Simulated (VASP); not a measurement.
TiRuO4:

```
Ti Ru O
1.0
    -1.84529    1.84529    4.69062
     1.84529   -1.84529    4.69062
     1.84529    1.84529   -4.69062
Ti Ru O
1 1 4
Direct
  0.00000 0.00000 0.00000
  0.75000 0.25000 0.50000
  0.95715 0.45715 0.50000
  0.20715 0.20715 0.00000
  0.54285 0.04285 0.50000
  0.79285 0.79285 0.00000
```

```yaml
Program: VASP 6.6.1
Task: relaxation of cell and atoms
Functional: PBE
Potentials_or_basis: VASP PAW PBE potentials, release 64 (Ti_sv, Ru_pv, O)
Cutoff: 600 eV
k_mesh: 6 × 6 × 6
Occupations: gaussian, width 0.1 eV
Spin: collinear spin, antiferromagnetic start
Starting_moments: "[-1.0, 1.0, 0.0, 0.0, 0.0, 0.0] μB"
```

At the start: pressure 32.2 GPa; volume 10.65 Å³/atom.

Where does the relaxation end?

Over 12 steps the energy falls by 126.9 meV/atom and the volume is 12.10 Å³/atom (+13.6 %); space group I-4m2 (No. 119, to 0.1 Å) before and after; moment 0.00 μB per cell.

Step by step:
| step | energy change (eV) | largest force (eV/Å) | pressure (GPa) | volume (Å³) |
| --- | --- | --- | --- | --- |
| 1 | 0.0000 | 1.1386 | 32.16 | 63.89 |
| 2 | 0.6808 | 1.0443 | -25.64 | 85.76 |
| 3 | -0.7134 | 0.4135 | -1.03 | 71.96 |
| 4 | -0.7150 | 0.3891 | -0.05 | 71.62 |
| 5 | -0.7150 | 0.3772 | 0.44 | 71.46 |
| 6 | -0.7268 | 0.2358 | 0.32 | 71.65 |
| 7 | -0.7368 | 0.1558 | 0.09 | 72.05 |
| 8 | -0.7437 | 0.1772 | -0.16 | 72.21 |
| 9 | -0.7493 | 0.2760 | -0.69 | 72.57 |
| 10 | -0.7572 | 0.1909 | 0.23 | 72.31 |
| 11 | -0.7590 | 0.1241 | 0.96 | 72.10 |
| 12 | -0.7615 | 0.0271 | -0.33 | 72.59 |

Final structure:
```cif
data_structure
_symmetry_space_group_name_H-M 'P 1'
_symmetry_Int_Tables_number 1
_cell_length_a 5.7318
_cell_length_b 5.7318
_cell_length_c 5.7318
_cell_angle_alpha 141.448
_cell_angle_beta 141.448
_cell_angle_gamma 55.662
_cell_volume 72.59
loop_
_atom_site_label
_atom_site_type_symbol
_atom_site_fract_x
_atom_site_fract_y
_atom_site_fract_z
_atom_site_occupancy
Ti1 Ti 0.00000 0.00000 0.00000 1
Ru1 Ru 0.75000 0.25000 0.50000 1
O1 O 0.95356 0.45356 0.50000 1
O2 O 0.20134 0.20134 0.00000 1
O3 O 0.54644 0.04644 0.50000 1
O4 O 0.79866 0.79866 0.00000 1
```

Cost: the PBE cell relaxation behind this (6 atoms in its input) took 74 min of wall time on one MPI rank of Intel Xeon 8259CL. Launch command: `mpirun -np 1 vasp_std > vasp.out`. The host was shared with other jobs, which can slow a run.
